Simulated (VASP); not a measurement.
The system is Si.

```
Si
1.0
     0.00000    2.25283    3.84633
     2.19740    0.00000    3.84633
     2.19740    2.25283    0.00000
Si
3
Direct
  0.50000 0.50000 0.50000
  0.00000 0.50000 0.00000
  0.50000 0.00000 0.50000
```

The cell was generated, and may not be a known phase.

- Program: VASP 6.6.1
- Task: relaxation of cell and atoms
- Functional: PBE
- Potentials or basis: VASP PAW PBE potentials, release 64 (Si)
- Cutoff: 500 eV
- k mesh: 6 × 6 × 6
- Occupations: gaussian, width 0.1 eV
- Spin: no spin polarisation

At the start: pressure 57.9 GPa; volume 12.69 Å³/atom.

How do energy, volume and symmetry change on relaxing?

Over 7 steps the energy falls by 698.2 meV/atom and the volume is 17.82 Å³/atom (+40.4 %); space group Fmmm (No. 69, to 0.1 Å) before and after.

Step by step:
```tsv
step	energy change (eV)	largest force (eV/Å)	pressure (GPa)	volume (Å³)
1	0.0000	0.0000	57.90	38.08
2	-1.3114	0.0000	-11.81	69.28
3	-2.0905	0.0000	0.02	53.38
4	-2.0902	0.0000	0.56	53.04
5	-2.0944	0.0000	0.34	53.18
6	-2.0944	0.0000	0.31	53.20
7	-2.0946	0.0000	-0.08	53.45
```

Final structure:
```xyz
3
Lattice="0.0000 2.4855 4.2918 2.5052 0.0000 4.2918 2.5052 2.4855 0.0000" Properties=species:S:1:pos:R:3 pbc="T T T"
Si    2.5052    2.4855    4.2918
Si    3.7578    2.4855    2.1459
Si    1.2526    2.4855    2.1459
```

Caveat: the volume moved by over 15 % at a fixed basis, so the end points are rough.

The PBE cell relaxation behind this (3 atoms in its input) took 84 s of wall time on one MPI rank of Intel Xeon (Emerald Rapids). Launch command: `mpirun -np 1 vasp_std > vasp.out`. The host was shared, so the time is rough.
